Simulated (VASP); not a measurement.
AlB2As3:

```xyz
6
Lattice="-2.8849 2.8849 3.4746 2.8849 -2.8849 3.4746 2.8849 2.8849 -3.4746" Properties=species:S:1:pos:R:3 pbc="T T T"
Al    0.0000    0.0000    0.0000
B     0.0000    2.8849    0.0000
B     2.8849    0.0000    0.0000
As    0.0000    2.8849    1.7373
As    2.8849    0.0000    1.7373
As    0.0000    0.0000    3.4746
```

The cell was generated, and may not be a known phase.

```yaml
Program: VASP 6.6.1
Task: relaxation of cell and atoms
Functional: PBE
Potentials_or_basis: VASP PAW PBE potentials, release 64 (Al, B, As)
Cutoff: 600 eV
k_mesh: 4 × 4 × 4
Occupations: gaussian, width 0.1 eV
Spin: no spin polarisation
```

At the start: pressure 7.2 GPa; volume 19.28 Å³/atom.

Task: Where does the relaxation end?

Result: Over 12 steps the energy falls by 778.7 meV/atom and the volume is 15.05 Å³/atom (-21.9 %); space group I4/mmm (No. 139, to 0.1 Å) before and after.

The path:
```
step  energy change (eV)  largest force (eV/Å)  pressure (GPa)  volume (Å³)
   1              0.0000                0.0000            7.23       115.67
   2             -1.3706                0.0000           -7.94       129.66
   3             -1.3695                0.0000           -7.50       129.15
   4             -2.6322                0.0000           -9.61       115.79
   5             -3.9100                0.0000           14.84        81.77
   6             -4.2017                0.0000           -7.80       100.40
   7             -4.6690                0.0000           -0.70        91.01
   8             -4.6658                0.0000           -1.48        91.77
   9             -4.6657                0.0000           -0.18        90.44
  10             -4.6688                0.0000           -0.82        91.12
  11             -4.6718                0.0000            0.43        89.99
  12             -4.6723                0.0000            0.09        90.29
```

Final structure:
```yaml
crystal:
  lattice:
    - [-2.25330, 2.25330, 4.44578]
    - [2.25330, -2.25330, 4.44578]
    - [2.25330, 2.25330, -4.44578]
  atoms:
    - { symbol: Al, position: [0.00000, 0.00000, 0.00000] }
    - { symbol: B, position: [0.50000, 0.00000, 0.50000] }
    - { symbol: B, position: [0.00000, 0.50000, 0.50000] }
    - { symbol: As, position: [0.75000, 0.25000, 0.50000] }
    - { symbol: As, position: [0.25000, 0.75000, 0.50000] }
    - { symbol: As, position: [0.50000, 0.50000, 0.00000] }
```

Caveat: the volume moved by over 15 % at a fixed basis, so the end points are rough.

Time and hardware: the PBE cell relaxation behind this (6 atoms in its input) took 3.8 min of wall time on one MPI rank of AMD EPYC 9R45 (Zen 5). Launch command: `mpirun -np 1 vasp_std > vasp.out`. The host was shared, so the time is rough.
